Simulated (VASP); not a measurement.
A run of VASP 6.6.1:

INCAR

```
SYSTEM = HgTe
PREC = Accurate
ENCUT = 520
EDIFF = 1E-7
ISMEAR = 0
SIGMA = 0.02
LREAL = .FALSE.
LASPH = .TRUE.
NELM = 60
ALGO = Normal
ISIF = 2
LWAVE = .FALSE.
LCHARG = .FALSE.
GGA = PE
NBANDS = 36
```

The input KPOINTS:

```
regular mesh
0
G
  6 6 4
  0 0 0
```

The input POSCAR:

```
HgTe
1.0
    4.7257519284      0.0000000000      0.0000000000
   -2.3628759642      4.0926212220      0.0000000000
    0.0000000000      0.0000000000     10.4156076548
Hg Te
3 3
Direct
    0.3186779509      0.3186779509      0.0000000000
    0.0000000000      0.6813220491      0.6666666667
    0.6813220491      0.0000000000      0.3333333333
    0.4866017035      0.4866017035      0.5000000000
    0.0000000000      0.5133982965      0.1666666667
    0.5133982965      0.0000000000      0.8333333333
```

Potentials or basis: VASP PAW PBE potentials, release 64 (Hg, Te).

Launch:

```console
$ cat potpaw_PBE.64/Hg/POTCAR potpaw_PBE.64/Te/POTCAR > POTCAR
$ mpirun -np 1 vasp_std > vasp.out
```

Hardware: 1 thread of Intel(R) Xeon(R) Platinum 8259CL CPU @ 2.50GHz (Skylake/Cascade Lake), on a shared host.

Question: How long does it take, and how much memory?

Answer: Wall time 2.5 min on 1 thread of Intel(R) Xeon(R) Platinum 8259CL CPU @ 2.50GHz (Skylake/Cascade Lake), on a shared host, peak memory 0.39 GiB. Counts: scf iterations 17, k points 24.
